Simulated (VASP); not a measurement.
# K3RuW in VASP: notebook, part 2 of 2

VASP 6.6.1. Earlier steps stand in the parts before.

## 5. Relaxation of cell and atoms, PBE

This run uses another cell than the first one, of 25.02 Å³/atom.

Contents of INCAR:

```
PREC     = Accurate       # precision mode
ENCUT    = 500            # plane-wave cutoff, eV
EDIFF    = 1E-7           # SCF threshold, eV
ISMEAR   = 0              # smearing method
SIGMA    = 0.2            # smearing width, eV
LREAL    = F              # projectors in reciprocal space
LASPH    = T              # aspherical terms in the spheres
NELM     = 120            # most SCF steps
ALGO     = Normal         # electronic algorithm
ISIF     = 3              # what is computed and relaxed
LWAVE    = F              # write WAVECAR
LCHARG   = F              # write CHGCAR
GGA      = PE             # functional
IBRION   = 2              # ionic algorithm
NSW      = 36             # ionic steps
EDIFFG   = -0.08          # ionic threshold
GGA_COMPAT= F            
NELMIN   = 4
```

Contents of KPOINTS:

```
Automatic mesh
0
Gamma
  3 3 3
```

Contents of POSCAR:

```
K3RuW
1.0
    5.0010227200      0.0000000000      0.0000000000
    0.0000000000      5.0010227200      0.0000000000
    0.0000000000      0.0000000000      5.0010227200
K Ru W
3 1 1
Direct
    0.0000000000      0.5000000000      0.5000000000
    0.5000000000      0.0000000000      0.5000000000
    0.5000000000      0.5000000000      0.0000000000
    0.5000000000      0.5000000000      0.5000000000
    0.0000000000      0.0000000000      0.0000000000
```

Potentials or basis: VASP PAW PBE potentials, release 64 (K_sv, Ru_pv, W_sv).

On the command line:

```bash
$ cat potpaw_PBE.64/K_sv/POTCAR potpaw_PBE.64/Ru_pv/POTCAR potpaw_PBE.64/W_sv/POTCAR > POTCAR
$ mpirun -np 1 vasp_std > vasp.out
```

OUTCAR:

```text
PREC = Accurate
   ENCUT = 500
   EDIFF = 1E-7
   ISMEAR = 0
   LREAL = F
   LASPH = T
   NELM = 120
   ISIF = 3
   GGA = PE
   IBRION = 2
   NSW = 36
   EDIFFG = -0.08
   NELMIN = 4

 ion  position               nearest neighbor table
   1  0.000  0.500  0.500-   4 2.50   4 2.50   2 3.54   5 3.54   3 3.54   5 3.54   2 3.54   5 3.54
                             5 3.54   2 3.54   3 3.54   3 3.54   3 3.54   2 3.54
   2  0.500  0.000  0.500-   4 2.50   4 2.50   1 3.54   5 3.54   3 3.54   5 3.54   1 3.54   3 3.54
                             3 3.54   3 3.54   1 3.54   5 3.54   5 3.54   1 3.54
   3  0.500  0.500  0.000-   4 2.50   4 2.50   1 3.54   5 3.54   1 3.54   2 3.54   2 3.54   2 3.54
                             5 3.54   2 3.54   1 3.54   5 3.54   1 3.54   5 3.54
   4  0.500  0.500  0.500-   1 2.50   2 2.50   3 2.50   3 2.50   2 2.50   1 2.50
   5  0.000  0.000  0.000-   1 3.54   2 3.54   3 3.54   1 3.54   2 3.54   1 3.54   3 3.54   1 3.54
                             2 3.54   3 3.54   2 3.54   3 3.54

  LATTYP: Found a simple cubic cell.
 ALAT       =     5.0010227200

  Lattice vectors:

 A1 = (   5.0010227200,   0.0000000000,   0.0000000000)
 A2 = (   0.0000000000,   5.0010227200,   0.0000000000)
 A3 = (   0.0000000000,   0.0000000000,   5.0010227200)

Analysis of symmetry for initial positions (statically):
=====================================================================
 Subroutine PRICEL returns:
 Original cell was already a primitive cell.

 Routine SETGRP: Setting up the symmetry group for a
 simple cubic supercell.

 Subroutine GETGRP returns: Found 48 space group operations
 (whereof 48 operations were pure point group operations)
 out of a pool of 48 trial point group operations.

The static configuration has the point symmetry O_h .

Analysis of symmetry for dynamics (positions and initial velocities):
=====================================================================
 Subroutine PRICEL returns:
 Original cell was already a primitive cell.

 Routine SETGRP: Setting up the symmetry group for a
 simple cubic supercell.

 Subroutine GETGRP returns: Found 48 space group operations
 (whereof 48 operations were pure point group operations)
 out of a pool of 48 trial point group operations.

The dynamic configuration has the point symmetry O_h .

 Subroutine INISYM returns: Found 48 space group operations
 (whereof 48 operations are pure point group operations),
 and found     1 'primitive' translations

----------------------------------------------------------------------------------------

                                     Primitive cell

  volume of cell :     125.0767

  direct lattice vectors                    reciprocal lattice vectors
     5.001022720  0.000000000  0.000000000     0.199959100  0.000000000  0.000000000
     0.000000000  5.001022720  0.000000000     0.000000000  0.199959100  0.000000000
     0.000000000  0.000000000  5.001022720     0.000000000  0.000000000  0.199959100

  length of vectors
     5.001022720  5.001022720  5.001022720     0.199959100  0.199959100  0.199959100

  position of ions in fractional coordinates (direct lattice)
     0.000000000  0.500000000  0.500000000
     0.500000000  0.000000000  0.500000000
     0.500000000  0.500000000  0.000000000
     0.500000000  0.500000000  0.500000000
     0.000000000  0.000000000  0.000000000

  ion indices of the primitive-cell ions
   primitive index   ion index
                 1           1
                 2           2
                 3           3
                 4           4
                 5           5

----------------------------------------------------------------------------------------

 KPOINTS: Automatic mesh

Automatic generation of k-mesh.
 Grid dimensions read from file:
 generate k-points for:    3    3    3

 Generating k-lattice:

  Cartesian coordinates                     Fractional coordinates (reciprocal lattice)
     0.066653033  0.000000000  0.000000000     0.333333333  0.000000000  0.000000000
     0.000000000  0.066653033  0.000000000     0.000000000  0.333333333  0.000000000
     0.000000000  0.000000000  0.066653033     0.000000000  0.000000000  0.333333333

  Length of vectors
     0.066653033  0.066653033  0.066653033

  Shift w.r.t. Gamma in fractional coordinates (k-lattice)
     0.000000000  0.000000000  0.000000000

 Subroutine IBZKPT returns following result:
 ===========================================

 Found      4 irreducible k-points:

 Following reciprocal coordinates:
            Coordinates               Weight
  0.000000  0.000000  0.000000      1.000000
  0.333333  0.000000  0.000000      6.000000
  0.333333  0.333333  0.000000     12.000000
  0.333333  0.333333  0.333333      8.000000
   k-points           NKPTS =      4   k-points in BZ     NKDIM =      4   number of bands    NBANDS=     33
   number of dos      NEDOS =    301   number of ions     NIONS =      5
   total plane-waves  NPLWV =  46656
   dimension x,y,z NGX =    36 NGY =   36 NGZ =   36
   dimension x,y,z NGXF=    72 NGYF=   72 NGZF=   72
   ions per type =               3   1   1
   NGX,Y,Z   is equivalent  to a cutoff of  11.97, 11.97, 11.97 a.u.
   NGXF,Y,Z  is equivalent  to a cutoff of  23.93, 23.93, 23.93 a.u.
 SYSTEM =  unknown system
   PREC   = accura    normal or accurate (medium, high low for compatibility)
   ISTART =      0    job   : 0-new  1-cont  2-samecut
   ICHARG =      2    charge: 1-file 2-atom 10-const
   ISPIN  =      1    spin polarized calculation?
   LNONCOLLINEAR =      F non collinear calculations
   LSORBIT =      F    spin-orbit coupling
   LASPH  =      T    aspherical Exc in radial PAW
   ENCUT  =  500.0 eV  36.75 Ry    6.06 a.u.   9.12  9.12  9.12*2*pi/ulx,y,z
   NELM   =    120;   NELMIN=  4; NELMDL= -5     # of ELM steps
   EDIFF  = 0.1E-06   stopping-criterion for ELM
   LREAL  =      F    real-space projection
   EDIFFG = -.8E-01   stopping-criterion for IOM
   NSW    =     36    number of steps for IOM
   IBRION =      2    ionic relax: 0-MD 1-quasi-New 2-CG
   NFREE  =      1    steps in history (QN), initial steepest desc. (CG)
   ISIF   =      3    stress and relaxation
   ISYM   =      2    0-nonsym 1-usesym 2-fastsym
   POTIM  = 0.5000    time-step for ionic-motion
   TEBEG  =    0.0;   TEEND  =   0.0 temperature during run
   PSTRESS=    0.0 pullay stress
   NELECT =      55.0000    total number of electrons
   NUPDOWN=      -1.0000    fix difference up-down
   EMIN   =  10.00;   EMAX   =-10.00  energy-range for DOS
   EFERMI =   0.00;   METHOD = LEGACY
   ISMEAR =     0;   SIGMA  =   0.20  broadening in eV -4-tet -1-fermi 0-gaus
   EFERMI_NEDOS =   21; number of points for ismear=-14 and -15
   IALGO  =     38    algorithm
   IMIX   =      4    mixing-type and parameters
     AMIX     =   0.40;   BMIX     =  1.00
     AMIX_MAG =   1.60;   BMIX_MAG =  1.00
  volume/ion in A,a.u.               =      25.02       168.81
  Fermi-wavevector in a.u.,A,eV,Ry     =   1.244907  2.352533 21.086219  1.549793
  Thomas-Fermi vector in A             =   2.379153
   LORBIT       =      0    0 simple, 1 ext, 2 COOP (PROOUT), +10 PAW based schemes
   GGA     = PE    functional components
   LHFCALC =     F    Hartree Fock is set to
   AEXX    =    0.0000 exact exchange contribution
   IVDW    =     0    specifies the selected vdW correction
   LEPSILON=     F    determine dielectric tensor
   LRPA    =     F    only Hartree local field effects (RPA)
 conjugate gradient relaxation of ions
 non-spin polarized calculation
 Gauss-broadening in eV      SIGMA  =   0.20
  energy-cutoff  :      500.00
  volume of cell :      125.08
 maximum number of plane-waves:      3191
   NGX = 19   NGY = 19   NGZ = 19

--------------------------------------- Ionic step        1  -------------------------------------------

 number of electron      54.9999989 magnetization

 Free energy of the ion-electron system (eV)
  ---------------------------------------------------
  ext. energy  EPLUGINS =         0.00000000
  ---------------------------------------------------
  free energy    TOTEN  =       -10.38456657 eV

  energy without entropy =      -10.02955960  energy(sigma->0) =      -10.20706309

 E-fermi :   3.4025     XC(G=0):  -9.6189

 val. band max:        3.4003305284   @ k =   0.3333   0.3333   0.3333
 cond. band min:       3.4422860192   @ k =   0.3333   0.3333   0.0000
 fundamental gap:      0.0419554908
 Fermi energy:         3.4025182868

 k-point     1 :       0.0000    0.0000    0.0000
  band No.  band energies     occupation
      1     -70.4482      2.00000
      2     -37.8609      2.00000
      3     -37.8609      2.00000
      4     -37.8609      2.00000
      5     -34.6326      2.00000
      6     -34.6326      2.00000
[... 286 lines left out ...]
  energy  without entropy=      -11.3148743314  energy(sigma->0) =      -11.60168002

--------------------------------------- Ionic step        5  -------------------------------------------

 number of electron      54.9999997 magnetization

 Free energy of the ion-electron system (eV)
  ---------------------------------------------------
  ext. energy  EPLUGINS =         0.00000000
  ---------------------------------------------------
  free energy    TOTEN  =       -11.93115860 eV

  energy without entropy =      -11.40470838  energy(sigma->0) =      -11.66793349

 E-fermi :   0.9073     XC(G=0):  -7.6432

 val. band max:        0.8797288184   @ k =   0.3333   0.0000   0.0000
 cond. band min:       0.9099403269   @ k =   0.3333   0.0000   0.0000
 fundamental gap:      0.0302115085
 Fermi energy:         0.9072851146

 k-point     1 :       0.0000    0.0000    0.0000
  band No.  band energies     occupation
      1     -73.2340      2.00000
      2     -39.8907      2.00000
      3     -39.8907      2.00000
      4     -39.8907      2.00000
      5     -37.3932      2.00000
      6     -37.3932      2.00000
[... 165 lines left out ...]
  FREE ENERGIE OF THE ION-ELECTRON SYSTEM (eV)
  ---------------------------------------------------
  free  energy   TOTEN  =       -11.9311585973 eV

  energy  without entropy=      -11.4047083760  energy(sigma->0) =      -11.66793349

 reached required accuracy - stopping structural energy minimisation
```

It took 67 s on 1 thread of Intel Xeon 6975P-C (Granite Rapids), shared host; peak memory 0.22 GiB.

What came out:

```
Free energy                           : -11.9312 eV
Relaxed volume                        : 40.09 Å³/atom
Relaxed cell                          : a = 5.852 Å, b = 5.852 Å, c = 5.852 Å, α = 90.00°, β = 90.00°, γ = 90.00°
Space group after relaxing (to 0.1 Å) : Pm-3m (No. 221)
Energy gained by relaxing             : 309.3 meV/atom
Ionic steps                           : 5
Pressure after relaxing               : -0.1 GPa
Band gap on the k mesh                : zero (an odd number of electrons rules out a gap without spin polarisation)
```

Step by step:
| step | energy change (eV) | largest force (eV/Å) | pressure (GPa) | volume (Å³) |
| --- | --- | --- | --- | --- |
| 1 | 0.0000 | 0.0000 | 10.90 | 125.08 |
| 2 | -1.2615 | 0.0000 | 2.84 | 158.47 |
| 3 | -1.4808 | 0.0000 | 1.11 | 176.95 |
| 4 | -1.5039 | 0.0000 | -0.63 | 218.12 |
| 5 | -1.5466 | 0.0000 | -0.11 | 200.44 |

Final structure:
```
CELL_PARAMETERS angstrom
5.85228 0.00000 0.00000
0.00000 5.85228 0.00000
0.00000 0.00000 5.85228
ATOMIC_POSITIONS crystal
K 0.00000 0.50000 0.50000
K 0.50000 0.00000 0.50000
K 0.50000 0.50000 0.00000
Ru 0.50000 0.50000 0.50000
W 0.00000 0.00000 0.00000
```

Caveat: the k points lie up to 0.36 Å⁻¹ apart in the final cell, too coarse for converged energies and pressures of a metal; the volume moved by over 15 % at a fixed basis, so the end points are rough; spin-orbit coupling is left out, which moves the levels of the heavy elements.

## 6. Single point, PBE

This run uses another cell than the first one, of 40.27 Å³/atom.

Contents of INCAR:

```
SYSTEM = K3RuW
PREC = Accurate ; ENCUT = 500
EDIFF = 1E-6 ; ISMEAR = 0
SIGMA = 0.2 ; LREAL = .False.
LASPH = .True. ; NELM = 120
ALGO = Normal ; ISIF = 2
LWAVE = .False. ; LCHARG = .False.
GGA = PE ; NBANDS = 36
GGA_COMPAT = .False.
```

Contents of KPOINTS:

```
regular mesh
0
Gamma
  3 3 3
  0 0 0
```

Contents of POSCAR:

```
K3RuW
1.0
    5.9146860592      0.0000000000      0.0000000000
    0.0000000000      5.9146860592      0.0000000000
    0.0000000000      0.0000000000      5.7558939769
K Ru W
3 1 1
Direct
    0.5000000000      0.0000000000      0.0000000000
    0.0000000000      0.5000000000      0.0000000000
    0.5000000000      0.5000000000      0.5000000000
    0.5000000000      0.5000000000      0.0000000000
    0.0000000000      0.0000000000      0.5000000000
```

Potentials or basis: VASP PAW PBE potentials, release 64 (K_sv, Ru_pv, W_sv).

On the command line:

```bash
$ cat potpaw_PBE.64/K_sv/POTCAR potpaw_PBE.64/Ru_pv/POTCAR potpaw_PBE.64/W_sv/POTCAR > POTCAR
$ mpirun -np 1 vasp_std > vasp.out
```

OUTCAR:

```text
SYSTEM = K3RuW
   PREC = Accurate
   ENCUT = 500
   EDIFF = 1E-6
   ISMEAR = 0
   LREAL = .False.
   LASPH = .True.
   NELM = 120
   ISIF = 2
   GGA = PE

 ion  position               nearest neighbor table
   1  0.500  0.000  0.000-   4 2.96   4 2.96
   2  0.000  0.500  0.000-   4 2.96   4 2.96
   3  0.500  0.500  0.500-   4 2.88   4 2.88
   4  0.500  0.500  0.000-   3 2.88   3 2.88   1 2.96   2 2.96   1 2.96   2 2.96
   5  0.000  0.000  0.500-

  LATTYP: Found a simple tetragonal cell.
 ALAT       =     5.9146860592
 C/A-ratio  =     0.9731529145

  Lattice vectors:

 A1 = (   5.9146860592,   0.0000000000,   0.0000000000)
 A2 = (   0.0000000000,   5.9146860592,   0.0000000000)
 A3 = (   0.0000000000,   0.0000000000,   5.7558939769)

Analysis of symmetry for initial positions (statically):
=====================================================================
 Subroutine PRICEL returns:
 Original cell was already a primitive cell.

 Routine SETGRP: Setting up the symmetry group for a
 simple tetragonal supercell.
[... 152 lines left out ...]

  energy without entropy =      -11.44341750  energy(sigma->0) =      -11.70724683

 E-fermi :   0.8902     XC(G=0):  -7.6253

 val. band max:        0.8847088625   @ k =   0.3333   0.0000   0.0000
 cond. band min:       0.8929078960   @ k =   0.3333   0.3333   0.3333
 fundamental gap:      0.0081990335
 Fermi energy:         0.8902084543

 k-point     1 :       0.0000    0.0000    0.0000
  band No.  band energies     occupation
      1     -73.2512      2.00000
      2     -39.9200      2.00000
      3     -39.9050      2.00000
      4     -39.9050      2.00000
      5     -37.4138      2.00000
      6     -37.4098      2.00000
[... 223 lines left out ...]
     35       3.9463      0.00000
     36       3.9470      0.00000

------------------------ aborting loop because EDIFF is reached ----------------------------------------

  FORCE on cell =-STRESS in cart. coord.  units (eV):
  Direction    XX          YY          ZZ          XY          YZ          ZX
  --------------------------------------------------------------------------------------
  -------------------------------------------------------------------------------------
  Total       -0.0916188     -0.0916188      0.2976951      0.0000000      0.0000000     -0.0000000
  in kB       -0.7289861     -0.7289861      2.3686786      0.0000000      0.0000000     -0.0000000
  external PRESSURE =       0.3035688 kB  Pullay stress =       0.0000000 kB

 VOLUME and BASIS-vectors are now :
 -----------------------------------------------------------------------------
  energy-cutoff  :      500.00
  volume of cell :      201.36
      direct lattice vectors                 reciprocal lattice vectors
     5.914686059  0.000000000  0.000000000     0.169070681  0.000000000  0.000000000
     0.000000000  5.914686059  0.000000000     0.000000000  0.169070681  0.000000000
     0.000000000  0.000000000  5.755893977     0.000000000  0.000000000  0.173734958

 POSITION                                       TOTAL-FORCE (eV/Angst)
 -----------------------------------------------------------------------------------
      2.95734      0.00000      0.00000         0.000000      0.000000      0.000000
      0.00000      2.95734      0.00000         0.000000      0.000000      0.000000
      2.95734      2.95734      2.87795         0.000000      0.000000      0.000000
      2.95734      2.95734      0.00000         0.000000      0.000000      0.000000
      0.00000      0.00000      2.87795         0.000000      0.000000      0.000000
 -----------------------------------------------------------------------------------
    total drift:                                0.000000      0.000000      0.000000

  FREE ENERGIE OF THE ION-ELECTRON SYSTEM (eV)
  ---------------------------------------------------
  free  energy   TOTEN  =       -11.9710761535 eV

  energy  without entropy=      -11.4434175029  energy(sigma->0) =      -11.70724683
```

OSZICAR:

```text
N       E                     dE             d eps       ncg     rms          rms(c)
DAV:   1     0.472133245720E+03    0.47213E+03   -0.28712E+04   504   0.133E+03
DAV:   2     0.104346549883E+02   -0.46170E+03   -0.45033E+03   472   0.413E+02
DAV:   3    -0.177979230308E+02   -0.28233E+02   -0.27732E+02   728   0.846E+01
[... 15 lines left out ...]
DAV:  19    -0.119711141213E+02    0.42664E-03   -0.11698E-03   496   0.588E-02    0.664E-02
DAV:  20    -0.119710923711E+02    0.21750E-04   -0.14475E-05   448   0.134E-02    0.692E-02
DAV:  21    -0.119710856578E+02    0.67133E-05   -0.16996E-04   428   0.158E-02    0.513E-02
DAV:  22    -0.119710765226E+02    0.91352E-05   -0.45599E-05   400   0.901E-03    0.125E-02
DAV:  23    -0.119710761535E+02    0.36913E-06   -0.37253E-07   240   0.242E-03
   1 F= -.11971076E+02 E0= -.11707247E+02  d E =-.527659E+00
```

Run time: 38 s. Hardware: 1 thread of Intel Xeon 6975P-C (Granite Rapids), shared host; peak memory 0.31 GiB.

Results:

```
Free energy            : -11.9711 eV
Pressure               : 0.0 GPa
Band gap on the k mesh : zero (an odd number of electrons rules out a gap without spin polarisation)
```

Stress tensor (GPa, compression positive):
```
-0.07  0.00  0.00
 0.00 -0.07  0.00
 0.00  0.00  0.24
```

Levels at points of the mesh, in eV from the Fermi level:
| k point | band 23 | band 24 | band 25 | band 26 | band 27 | band 28 | band 29 | band 30 | band 31 | band 32 |
| --- | --- | --- | --- | --- | --- | --- | --- | --- | --- | --- |
| (0.00, 0.00, 0.00) | -0.60 | -0.59 | -0.56 | -0.33 | -0.22 | -0.19 | 0.12 | 0.12 | 0.14 | 2.25 |

Caveat: the k points lie up to 0.36 Å⁻¹ apart, too coarse for converged energies and pressures of a metal; spin-orbit coupling is left out, which moves the levels of the heavy elements.

## 7. Overview

| task | cell | gap on the mesh (eV) | pressure (GPa) |
| --- | --- | --- | --- |
| single point | a = 5.670 Å, 5 atoms, atomic positions A | none | 0.9 |
| single point | a = 5.706 Å, 5 atoms, atomic positions A | none | 0.7 |
| single point | a = 6.088 Å, 5 atoms, atomic positions B | none | 0.3 |
| relaxation of cell and atoms | relaxed from a = 5.001 Å, 5 atoms, atomic positions A | none | -0.1 |
| single point | a = 5.915, b = 5.915, c = 5.756 Å, 5 atoms, atomic positions A | none | 0.0 |

Alike in all rows: level PBE; potentials or basis VASP PAW PBE potentials, release 64 (K_sv, Ru_pv, W_sv); no spin polarisation; k mesh 3 × 3 × 3; cutoff (eV) 500; smearing gaussian 0.2 eV.

Caveats: some runs use coarse meshes; spin-orbit coupling is left out, which moves the levels of the heavy elements; the volume moved by over 15 % at a fixed basis, so the end points are rough (at least some runs).

Total energies depend on the potentials used, so only differences within one code and one set of settings carry meaning.

The gap in the log of VASP goes by the Fermi energy; the results here count the filled bands.